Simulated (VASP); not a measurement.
Here is a VASP 6.6.1 calculation.

INCAR

```
SYSTEM = Nb
ALGO = Normal
EDIFF = 1E-6
ENCUT = 500
GGA = PE
GGA_COMPAT = .False.
ISIF = 2
ISMEAR = 0
LASPH = .True.
LCHARG = .False.
LREAL = .False.
LWAVE = .False.
NBANDS = 12
NELM = 120
PREC = Accurate
SIGMA = 0.1
```

File KPOINTS:

```
k-points
0
Gamma
  18 18 18
  0 0 0
```

File POSCAR:

```
Nb
1.0
   -1.6556196588      1.6556196588      1.6556196588
    1.6556196588     -1.6556196588      1.6556196588
    1.6556196588      1.6556196588     -1.6556196588
Nb
1
Direct
    0.0000000000      0.0000000000      0.0000000000
```

Potentials or basis: VASP PAW PBE potentials, release 64 (Nb_sv).

Command:

```console
$ cat potpaw_PBE.64/Nb_sv/POTCAR > POTCAR
$ mpirun -np 1 vasp_std > vasp.out
```

Problem. Predict the pressure.

Solution. -0.4 GPa.

Problem. Estimate the band gap on the k mesh.

Solution. Zero (an odd number of electrons rules out a gap without spin polarisation).

The PBE single point behind this took 11 s on one MPI rank of Intel Xeon 8481C. The host was shared, so the time is rough.
